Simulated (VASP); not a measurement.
# TaC: single point with LDA

The system is TaC.

```
Ta C
1.0
     0.00000    2.19296    2.19296
     2.19296    0.00000    2.19296
     2.19296    2.19296    0.00000
Ta C
1 1
Cartesian
  0.0000 0.0000 0.0000
  2.1930 2.1930 2.1930
```

```yaml
Program: VASP 6.6.1
Task: single point
Functional: LDA
Potentials_or_basis: VASP PAW LDA potentials, release 64 (Ta_pv, C)
Cutoff: 600 eV
k_mesh: 10 × 10 × 10
Occupations: fermi-dirac, width 0.05 eV
Spin: no spin polarisation
Dipole_correction: no
Further_INCAR_settings: ALGO = Normal; EDIFF = 1e-06; NBANDS = 14
```

```json
{
 "Pressure": "8.9 GPa",
 "Band gap on the k mesh": "zero (an odd number of electrons rules out a gap without spin polarisation)"
}
```

Levels at points of the mesh, in eV from the Fermi level:
```tsv
k point	band 4	band 5	band 6	band 7	band 8	band 9	band 10	band 11	band 12	band 13
(0.00, 0.00, 0.00)	-14.86	-1.37	-1.37	-1.37	-0.37	-0.37	-0.37	0.77	0.77	7.41
(0.50, 0.00, 0.00)	-10.00	-8.92	-5.64	-5.64	2.96	2.96	4.03	5.78	10.61	10.61
(0.50, 0.50, 0.00)	-12.75	-4.75	-4.42	-1.61	-1.61	2.87	4.44	4.44	7.53	9.01
```

Run time: 21 s on 1 thread of Intel(R) Xeon(R) Platinum 8375C CPU @ 2.90GHz (Ice Lake) (shared host), peak memory 0.15 GiB.

Caveat: the cell stands under pressure; spin-orbit coupling is left out, which moves the levels of the heavy elements.
